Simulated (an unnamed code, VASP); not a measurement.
**Two plane-wave programs on P**

```xyz
3
Lattice="4.3787 0.0000 0.0000 -2.1894 3.7921 0.0000 0.0000 0.0000 2.4770" Properties=species:S:1:pos:R:3 pbc="T T T"
P     0.0000    0.0000    0.0000
P     0.0000    2.5281    1.2385
P     2.1894    1.2640    1.2385
```

Alike in both runs: task single point; functional LDA; k mesh 9 × 9 × 14; occupations fermi-dirac, width 0.1 eV; no spin polarisation.

```csv
,VASP,unnamed code
version,VASP 6.6.1,unnamed code
potentials or method,"VASP PAW LDA potentials, release 64 (P), cutoff 520 eV","plane waves (420 eV) with PAW, scalar-relativistic"
valence electrons in the cell,15,15
```

```csv
,VASP,unnamed code,unnamed code less VASP
pressure (GPa),-0.1,0.0,+0.11
"traceless stress, the component that is largest in VASP (GPa)",0.06,0.08,+0.021
```

LDA's correlation is that of Perdew and Zunger in VASP and of Perdew and Wang (1992) in the unnamed code.

Run times:

|  | VASP | unnamed code |
| --- | --- | --- |
| wall time | not given | 0.98 s |
| run on | 1 core | 2 threads |
| processor | Intel Xeon Platinum 8375C (Ice Lake) | Intel Xeon 6975P-C (Granite Rapids) |
| launch command | `mpirun -np 1 vasp_std > vasp.out` | not recorded |

Each run was timed once on a shared host, so it is rough. A run may also have computed things that aren't shown. The unnamed code was a development build.
